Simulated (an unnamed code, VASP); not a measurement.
# Cd: VASP beside the unnamed code

```xyz
1
Lattice="4.1594 0.0000 0.0000 0.0000 4.1594 0.0000 0.0000 0.0000 4.1594" Properties=species:S:1:pos:R:3 pbc="T T T"
Cd    0.0000    0.0000    0.0000
```

Alike in both runs: task single point; functional PBE; k mesh 8 × 8 × 8; occupations gaussian, width 0.1 eV; no spin polarisation.

|  | VASP | unnamed code |
| --- | --- | --- |
| version | VASP 6.6.1 | unnamed code |
| potentials or method | VASP PAW PBE potentials, release 64 (Cd), cutoff 400 eV | scalar-relativistic, plane waves, PAW |
| valence electrons in the cell | 12 | 20 |

```tsv
	VASP	unnamed code	unnamed code less VASP
gap on the k mesh at the Fermi level (eV)	0.48	0.47	-0.003
```

VASP's potentials hold 12 valence electrons a cell and the unnamed code's 20, so a difference there can come from the potentials and not from the codes.

Cost of the runs:

|  | VASP | unnamed code |
| --- | --- | --- |
| wall time | not given | 5.5 s |
| run on | 1 core | 1 thread |
| processor | Intel Xeon 8259CL | Arm Neoverse N1 |
| launch command | `mpirun -np 1 vasp_std > vasp.out` | `dft run input.yaml --threads 1 --pin off --max-ram 2560MiB --backend cpu --events-out ev --progress --plain --runs-dir out` |

Each run was timed once on a shared host, so it is rough. A time includes anything else that the run computed. The unnamed code was a development build.
